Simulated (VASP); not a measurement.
# Te2Mo (Cmcm) in VASP: single point with PBEsol

Aim: the single point of Te2Mo with PBEsol.

Program: VASP 6.6.1. These are calculated values, not measurements. Logs are shortened: lines on timing, memory, paths and dates and some standing lists are left out, and cuts for length are marked.

### Step 1. The cell of the first run

The structure is orthorhombic, space group Cmcm (No. 63). The conventional cell has a = 3.285 Å, b = 6.143 Å, c = 14.216 Å, α = 90.00°, β = 90.00°, γ = 90.00°. Within 3.5 Å of Te (site symmetry m) lie 3 Mo at 2.66 to 2.75 Å and 6 Te at 3.28 to 3.48 Å. Mo (site symmetry m2m) has 6 Te at 2.66 to 2.75 Å and 6 Mo at 3.28 to 3.48 Å within 3.5 Å.

### Step 2. Single point, PBEsol (uniaxial strain along a: -6.0 %)

File INCAR:

```
SYSTEM = Te2Mo
PREC = Accurate
ENCUT = 500
EDIFF = 1E-6
ISMEAR = 0
SIGMA = 0.02
LREAL = .False.
LASPH = .True.
NELM = 120
ALGO = Normal
ISIF = 2
LWAVE = .False.
LCHARG = .False.
GGA = PS
NBANDS = 35
GGA_COMPAT = .False.
```

File KPOINTS:

```
regular mesh
0
Gamma
  12 12 2
  0 0 0
```

File POSCAR:

```
Te2Mo
1.0
    3.2845330321      0.0000000000      0.0000000000
   -1.6422665160      3.0714429585      0.0000000000
    0.0000000000      0.0000000000     14.2157121724
Te Mo
4 2
Direct
    0.3333333333      0.6666666667      0.6211204791
    0.6666666667      0.3333333333      0.1211204791
    0.6666666667      0.3333333333      0.3788795209
    0.3333333333      0.6666666667      0.8788795209
    0.3333333333      0.6666666667      0.2500000000
    0.6666666667      0.3333333333      0.7500000000
```

Potentials or basis: VASP PAW PBE potentials, release 64 (Te, Mo_sv).

Launch:

```
$ cat potpaw_PBE.64/Te/POTCAR potpaw_PBE.64/Mo_sv/POTCAR > POTCAR
$ mpirun -np 1 vasp_std > vasp.out
```

OUTCAR:

```text
SYSTEM = Te2Mo
   PREC = Accurate
   ENCUT = 500
   EDIFF = 1E-6
   ISMEAR = 0
   LREAL = .False.
   LASPH = .True.
   NELM = 120
   ISIF = 2
   GGA = PS

 ion  position               nearest neighbor table
   1  0.333  0.667  0.621-   6 2.66   6 2.66   6 2.75   4 3.66
   2  0.667  0.333  0.121-   5 2.66   5 2.66   5 2.75   3 3.66
   3  0.667  0.333  0.379-   5 2.66   5 2.66   5 2.75   2 3.66
   4  0.333  0.667  0.879-   6 2.66   6 2.66   6 2.75   1 3.66
   5  0.333  0.667  0.250-   2 2.66   3 2.66   2 2.66   3 2.66   2 2.75   3 2.75
   6  0.667  0.333  0.750-   1 2.66   4 2.66   1 2.66   4 2.66   1 2.75   4 2.75

  LATTYP: Found a base centered orthorhombic cell.
 ALAT       =     3.2845330321
 B/A-ratio  =     1.8702463507
 C/A-ratio  =     4.3280770915

  Lattice vectors:

 A1 = (   1.6422665160,  -3.0714429585,   0.0000000000)
 A2 = (   1.6422665161,   3.0714429585,   0.0000000000)
 A3 = (   0.0000000000,   0.0000000000,  14.2157121724)

Analysis of symmetry for initial positions (statically):
=====================================================================
 Subroutine PRICEL returns:
 Original cell was already a primitive cell.

 Routine SETGRP: Setting up the symmetry group for a
 base centered orthorhombic supercell.

 Subroutine GETGRP returns: Found  8 space group operations
 (whereof  4 operations were pure point group operations)
 out of a pool of  8 trial point group operations.

The static configuration has the point symmetry C_2h.
 The point group associated with its full space group is D_2h.

Analysis of symmetry for dynamics (positions and initial velocities):
=====================================================================
 Subroutine PRICEL returns:
 Original cell was already a primitive cell.

 Routine SETGRP: Setting up the symmetry group for a
 base centered orthorhombic supercell.

 Subroutine GETGRP returns: Found  8 space group operations
 (whereof  4 operations were pure point group operations)
 out of a pool of  8 trial point group operations.

The dynamic configuration has the point symmetry C_2h.
 The point group associated with its full space group is D_2h.

 Subroutine INISYM returns: Found  8 space group operations
 (whereof  4 operations are pure point group operations),
 and found     1 'primitive' translations

----------------------------------------------------------------------------------------
[... 102 lines left out ...]
   LREAL  =      F    real-space projection
   EDIFFG = 0.1E-04   stopping-criterion for IOM
   NSW    =      0    number of steps for IOM
   IBRION =     -1    ionic relax: 0-MD 1-quasi-New 2-CG
   NFREE  =      0    steps in history (QN), initial steepest desc. (CG)
   ISIF   =      2    stress and relaxation
   ISYM   =      2    0-nonsym 1-usesym 2-fastsym
   POTIM  = 0.5000    time-step for ionic-motion
   TEBEG  =    0.0;   TEEND  =   0.0 temperature during run
   PSTRESS=    0.0 pullay stress
   NELECT =      52.0000    total number of electrons
   NUPDOWN=      -1.0000    fix difference up-down
   EMIN   =  10.00;   EMAX   =-10.00  energy-range for DOS
   EFERMI =   0.00;   METHOD = LEGACY
   ISMEAR =     0;   SIGMA  =   0.02  broadening in eV -4-tet -1-fermi 0-gaus
   EFERMI_NEDOS =   21; number of points for ismear=-14 and -15
   IALGO  =     38    algorithm
   IMIX   =      4    mixing-type and parameters
     AMIX     =   0.40;   BMIX     =  1.00
     AMIX_MAG =   1.60;   BMIX_MAG =  1.00
  volume/ion in A,a.u.               =      23.90       161.30
  Fermi-wavevector in a.u.,A,eV,Ry     =   1.167386  2.206039 18.541876  1.362789
  Thomas-Fermi vector in A             =   2.303887
   LORBIT       =      0    0 simple, 1 ext, 2 COOP (PROOUT), +10 PAW based schemes
   GGA     = PS    functional components
   LHFCALC =     F    Hartree Fock is set to
   AEXX    =    0.0000 exact exchange contribution
   IVDW    =     0    specifies the selected vdW correction
   LEPSILON=     F    determine dielectric tensor
   LRPA    =     F    only Hartree local field effects (RPA)
 non-spin polarized calculation
 Gauss-broadening in eV      SIGMA  =   0.02
  energy-cutoff  :      500.00
  volume of cell :      143.41
 maximum number of plane-waves:      3666
   NGX = 11   NGY = 13   NGZ = 51

 number of electron      52.0000003 magnetization

 Free energy of the ion-electron system (eV)
  ---------------------------------------------------
  ext. energy  EPLUGINS =         0.00000000
  ---------------------------------------------------
  free energy    TOTEN  =       -39.12042484 eV

  energy without entropy =      -39.12042331  energy(sigma->0) =      -39.12042408

 E-fermi :   9.1481     XC(G=0): -10.7797

 val. band max:        9.1081539569   @ k =   0.0000   0.5000   0.0000
 cond. band min:       9.1940055993   @ k =  -0.4167   0.1667   0.0000
 fundamental gap:      0.0858516424
 Fermi energy:         9.1481237857

 k-point     1 :       0.0000    0.0000    0.0000
  band No.  band energies     occupation
      1     -52.0275      2.00000
      2     -52.0275      2.00000
      3     -26.3026      2.00000
      4     -26.3026      2.00000
      5     -26.1207      2.00000
      6     -26.1207      2.00000
[... 901 lines left out ...]
     34      13.0213      0.00000
     35      13.0280      0.00000

 [... further k-points ...]

------------------------ aborting loop because EDIFF is reached ----------------------------------------

  FORCE on cell =-STRESS in cart. coord.  units (eV):
  Direction    XX          YY          ZZ          XY          YZ          ZX
  --------------------------------------------------------------------------------------
  -------------------------------------------------------------------------------------
  Total        9.4287840     -0.5620069      0.6960692     -0.0000000     -0.0000000      0.0000000
  in kB      105.3371489     -6.2786678      7.7763949     -0.0000000     -0.0000000      0.0000000
  external PRESSURE =      35.6116253 kB  Pullay stress =       0.0000000 kB

 VOLUME and BASIS-vectors are now :
 -----------------------------------------------------------------------------
  energy-cutoff  :      500.00
  volume of cell :      143.41
      direct lattice vectors                 reciprocal lattice vectors
     3.284533032  0.000000000  0.000000000     0.304457282  0.162789935  0.000000000
    -1.642266516  3.071442959  0.000000000     0.000000000  0.325579870  0.000000000
     0.000000000  0.000000000 14.215712172     0.000000000  0.000000000  0.070344699

 POSITION                                       TOTAL-FORCE (eV/Angst)
 -----------------------------------------------------------------------------------
     -0.00000      2.04763      8.82967         0.000000      0.261735     -0.113473
      1.64227      1.02381      1.72181        -0.000000     -0.261735     -0.113473
      1.64227      1.02381      5.38604        -0.000000     -0.261735      0.113473
     -0.00000      2.04763     12.49390         0.000000      0.261735      0.113473
     -0.00000      2.04763      3.55393         0.000000      0.511089      0.000000
      1.64227      1.02381     10.66178        -0.000000     -0.511089      0.000000
 -----------------------------------------------------------------------------------
    total drift:                               -0.000000      0.000000     -0.000000

  FREE ENERGIE OF THE ION-ELECTRON SYSTEM (eV)
  ---------------------------------------------------
  free  energy   TOTEN  =       -39.1204248446 eV

  energy  without entropy=      -39.1204233108  energy(sigma->0) =      -39.12042408
```

OSZICAR:

```text
N       E                     dE             d eps       ncg     rms          rms(c)
DAV:   1     0.392448496889E+03    0.39245E+03   -0.26546E+04  6860   0.130E+03
DAV:   2    -0.190320631564E+02   -0.41148E+03   -0.39837E+03  7399   0.319E+02
DAV:   3    -0.400583631609E+02   -0.21026E+02   -0.20625E+02  7370   0.630E+01
DAV:   4    -0.405358840928E+02   -0.47752E+00   -0.47565E+00  7126   0.941E+00
DAV:   5    -0.405474610965E+02   -0.11577E-01   -0.11573E-01  7512   0.151E+00    0.249E+01
DAV:   6    -0.395364389358E+02    0.10110E+01   -0.48632E+00  6665   0.120E+01    0.904E+00
DAV:   7    -0.395186452238E+02    0.17794E-01   -0.39846E+00  6370   0.900E+00    0.587E+00
DAV:   8    -0.391211095841E+02    0.39754E+00   -0.10834E+00  6366   0.542E+00    0.302E+00
DAV:   9    -0.391282566935E+02   -0.71471E-02   -0.16085E-01  7087   0.174E+00    0.147E+00
DAV:  10    -0.391205492730E+02    0.77074E-02   -0.40191E-02  6527   0.117E+00    0.574E-01
DAV:  11    -0.391205435858E+02    0.56873E-05   -0.17499E-03  6556   0.230E-01    0.271E-01
DAV:  12    -0.391205241646E+02    0.19421E-04   -0.26798E-04  7018   0.672E-02    0.249E-01
DAV:  13    -0.391204258377E+02    0.98327E-04   -0.30333E-04  6519   0.883E-02    0.576E-02
DAV:  14    -0.391204298098E+02   -0.39721E-05   -0.13785E-05  5994   0.166E-02    0.634E-02
DAV:  15    -0.391204285218E+02    0.12880E-05   -0.53545E-07  3691   0.420E-03    0.482E-02
DAV:  16    -0.391204251127E+02    0.34091E-05   -0.69160E-06  6603   0.139E-02    0.121E-02
DAV:  17    -0.391204248446E+02    0.26816E-06   -0.68045E-07  3193   0.415E-03
   1 F= -.39120425E+02 E0= -.39120424E+02  d E =-.153383E-05
```

stdout:

```text
POSCAR found type information on POSCAR TeMo
 POSCAR found :  2 types and       6 ions
 scaLAPACK will be used
 -----------------------------------------------------------------------------
|                                                                             |
|                                                                             |
|     You enforced a specific xc type in the INCAR file but a different       |
|     I HOPE YOU KNOW WHAT YOU ARE DOING!                                     |
|                                                                             |
 -----------------------------------------------------------------------------

 LDA part: xc-table for (Slater+PW92), standard interpolation
 POSCAR, INCAR and KPOINTS ok, starting setup
 FFT: planning ... GRIDC
 FFT: planning ... GRID_SOFT
 FFT: planning ... GRID
 WAVECAR not read
 entering main loop
```

It took 5.4 min on 1 thread of Oxide Virtual Turin-like, shared host; peak memory 0.44 GiB.

What came out:

```
Free energy            : -39.1204 eV
Pressure               : 3.6 GPa
Largest force          : 0.511 eV/Å
Band gap on the k mesh : 0.09 eV (least direct gap 1.00 eV)
```

Forces in eV/Å, atoms in the order of the input:
```
Te   0.000  0.262 -0.113
Te   0.000 -0.262 -0.113
Te   0.000 -0.262  0.113
Te   0.000  0.262  0.113
Mo   0.000  0.511  0.000
Mo   0.000 -0.511  0.000
```

Stress tensor (GPa, compression positive):
```
10.53  0.00  0.00
 0.00 -0.63  0.00
 0.00  0.00  0.78
```

Levels at points of the mesh, in eV from the valence-band top:
```tsv
k point	band 24	band 25	band 26	band 27	band 28	band 29
(0.00, 0.00, 0.00)	-1.20	-1.17	-0.82	2.31	2.42	2.57
(0.50, 0.00, 0.00)	-1.47	-1.15	-0.87	0.84	0.92	1.19
(0.00, 0.50, 0.00)	-1.80	-0.20	0.00	1.02	1.16	1.27
(0.00, 0.00, 0.50)	-1.19	-0.94	-0.94	2.34	2.34	2.72
(0.50, 0.00, 0.50)	-1.48	-1.02	-1.02	0.90	0.90	1.38
(0.00, 0.50, 0.50)	-1.79	-0.10	-0.10	1.17	1.17	1.21
```

Caveat: the cell differs from its parent crystal (uniaxial strain along a: -6.0 %); the stress differs along the axes, from -1 to 11 GPa; the PAW data sets were made with another functional, which shifts forces and pressure a little; spin-orbit coupling is left out, which moves the levels of the heavy elements; this functional lacks dispersion, which binds layers or chains, so the pressure and a relaxed spacing across them are unreliable.
